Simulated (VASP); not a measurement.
A run of VASP 6.6.1 is set up as follows.

POSCAR

```
H16SO10
1.0
    7.4180710000      0.0000000000      0.0000000000
    0.0000000000      7.4180710000      0.0000000000
    0.0000000000      0.0000000000      7.4180710000
O H S
10 16 1
Direct
    0.8674761943      0.5604152346      0.0887562279
    0.5449395133      0.5605095988      0.6388048861
    0.4415568414      0.8806197730      0.3950218325
    0.5149047508      0.0139254531      0.8156837539
    0.2654868092      0.1425842379      0.0676995408
    0.7748914779      0.2924210351      0.7265365888
    0.7505590065      0.7291787852      0.3939433850
    0.1235226786      0.8972952672      0.5837905838
    0.2504694280      0.5147834255      0.2027616074
    0.4152966452      0.2878376333      0.3594330656
    0.7726941411      0.5037563000      0.0143163903
    0.9930074813      0.5194611915      0.0656235294
    0.6338440276      0.6153351727      0.5572203340
    0.4522739133      0.4800843777      0.5912318715
    0.3482576535      0.8399353417      0.4670351632
    0.4474074190      1.0090359070      0.3561572813
    0.5098630089     -0.0778369471      0.7199041368
    0.5960174822      0.0997563922      0.7595910042
    0.2007529990      0.2048241382     -0.0374625694
    0.3438629800      0.0581013582     -0.0125099908
    0.6773728642      0.3807728451      0.7243662133
    0.8264008258      0.3422857506      0.6132456807
    0.6541997239      0.8246213874      0.3810694182
    0.8069213681      0.6776694372      0.2855189712
    0.0020086084      0.8780449796      0.5377543569
    0.1444445598      1.0209662323      0.5642841650
    0.3983110973      0.3935928896      0.1908986851
```

Contents of INCAR.step1:

```
SYSTEM = H16SO10
  PREC = Accurate
  ENCUT = 580
  ISMEAR = -1
  SIGMA = 0.05
  LREAL = .FALSE.
  LASPH = .TRUE.
  NELM = 120
  NBANDS = 60
  GGA = PE
  ALGO = Normal
  EDIFF = 1E-5
  LWAVE = .TRUE.
  LCHARG = .FALSE.
  GGA_COMPAT = .FALSE.
```

INCAR.step2

```
SYSTEM = H16SO10
  PREC = Accurate
  ENCUT = 580
  EDIFF = 1E-6
  ISMEAR = -1
  SIGMA = 0.05
  LREAL = .FALSE.
  LASPH = .TRUE.
  NELM = 120
  ALGO = Normal
  ISIF = 2
  LWAVE = .FALSE.
  LCHARG = .FALSE.
  METAGGA = R2SCAN
  LMIXTAU = .TRUE.
  IVDW = 12
  VDW_S6 = 1.0
  VDW_S8 = 0.78981345
  VDW_A1 = 0.49484001
  VDW_A2 = 5.73083694
  NBANDS = 60
  ISTART = 1
  GGA_COMPAT = .FALSE.
```

File KPOINTS:

```
Automatic mesh
0
G
  1 1 1
  0 0 0
```

Potentials or basis: VASP PAW PBE potentials, release 64 (O, H, S).

The run is started by

```console
$ cat potpaw_PBE.64/O/POTCAR potpaw_PBE.64/H/POTCAR potpaw_PBE.64/S/POTCAR > POTCAR
$ cp INCAR.step1 INCAR
$ mpirun -np 1 vasp_gam > vasp.out
$ cp INCAR.step2 INCAR
$ mpirun -np 1 vasp_gam > vasp.out
```

Problem. What does it give for the dispersion energy per atom?

Solution. -0.014 eV.

Problem. Estimate the largest force.

Solution. 4.435 eV/Å.

Problem. Predict the pressure.

Solution. -1.7 GPa.

Forces on the atoms (eV/Å):
```
O    0.204 -0.299 -0.137
O   -0.577 -0.416  1.608
O    3.260  1.883 -2.343
O   -0.181 -0.676 -0.924
O   -0.279  0.007 -3.588
O    0.533  0.568 -1.334
O    0.289  0.503  0.892
O   -0.587 -1.109  0.142
O   -0.946  0.824 -0.768
O    0.670  0.627 -1.191
H    1.518  0.199  0.298
H   -1.621  0.172 -0.077
H   -0.413 -0.286 -1.090
H    0.860  0.726 -0.675
H   -2.407  0.055  1.272
H   -1.134 -1.209  0.943
H   -0.292  0.157  0.791
H    0.375  0.476  0.325
H    0.609 -1.004  1.829
H   -0.406  1.090  1.115
H   -0.694  0.419  0.475
H    0.175 -0.979  0.864
H    0.623 -1.471 -0.488
H   -0.586  0.455 -0.102
H    0.168 -0.308  0.012
H    0.270  1.300 -0.161
S    0.569 -1.705  2.311
```

Caveat: the k points lie up to 0.85 Å⁻¹ apart, too coarse for converged energies, forces and pressures; the atoms stand as in a frame of molecular dynamics; the PAW data sets were made with another functional, which shifts forces and pressure a little.

The r2SCAN+D3(BJ) single point behind this (27 atoms in its input) took 4.8 min on one MPI rank of Intel Xeon 8481C. The host was shared with other jobs.
